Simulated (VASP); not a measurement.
Write the native input for VASP 6.6.1 that does the following.

```yaml
Task: single point
Functional: PBE
Potentials_or_basis: VASP PAW PBE potentials, release 64 (Fr_sv, I)
Cutoff: 500 eV
k_mesh: 4 × 4 × 4
Occupations: gaussian, width 0.05 eV
Spin: no spin polarisation
Dipole_correction: no
Further_INCAR_settings: ALGO = Normal; EDIFF = 1e-06; NBANDS = 15
```

The structure of FrI lies in POSCAR:

```
FrI
1.0
    0.0000000000      4.1126054265      4.1126054265
    4.1126054265      0.0000000000      4.1126054265
    4.1126054265      4.1126054265      0.0000000000
Fr I
1 1
Direct
    0.5000000000      0.5000000000      0.5000000000
    0.0000000000      0.0000000000      0.0000000000
```

One way to write it, as run:

INCAR

```
SYSTEM = FrI
PREC     = Accurate       ! precision mode
ENCUT    = 500            ! plane-wave cutoff, eV
EDIFF    = 1E-6           ! SCF threshold, eV
ISMEAR   = 0              ! smearing method
SIGMA    = 0.05           ! smearing width, eV
LREAL    = .False.        ! projectors in reciprocal space
LASPH    = .True.         ! aspherical terms in the spheres
NELM     = 120            ! most SCF steps
ALGO     = Normal         ! electronic algorithm
ISIF     = 2              ! what is computed and relaxed
LWAVE    = .False.        ! write WAVECAR
LCHARG   = .False.        ! write CHGCAR
GGA      = PE             ! functional
NBANDS   = 15             ! bands
GGA_COMPAT= .False.
```

KPOINTS

```
Automatic mesh
0
Gamma
  4 4 4
  0 0 0
```

Potentials or basis: VASP PAW PBE potentials, release 64 (Fr_sv, I).

Run with:

```console
$ cat potpaw_PBE.64/Fr_sv/POTCAR potpaw_PBE.64/I/POTCAR > POTCAR
$ mpirun -np 1 vasp_std > vasp.out
```

Results of the run:

* Pressure: -0.5 GPa
* Band gap on the k mesh: 3.38 eV

Caveat: spin-orbit coupling is left out, which moves the levels of the heavy elements.

Wall time 28 s on 1 thread of Intel Xeon 8259CL, with other jobs on the host, peak memory 0.26 GiB.
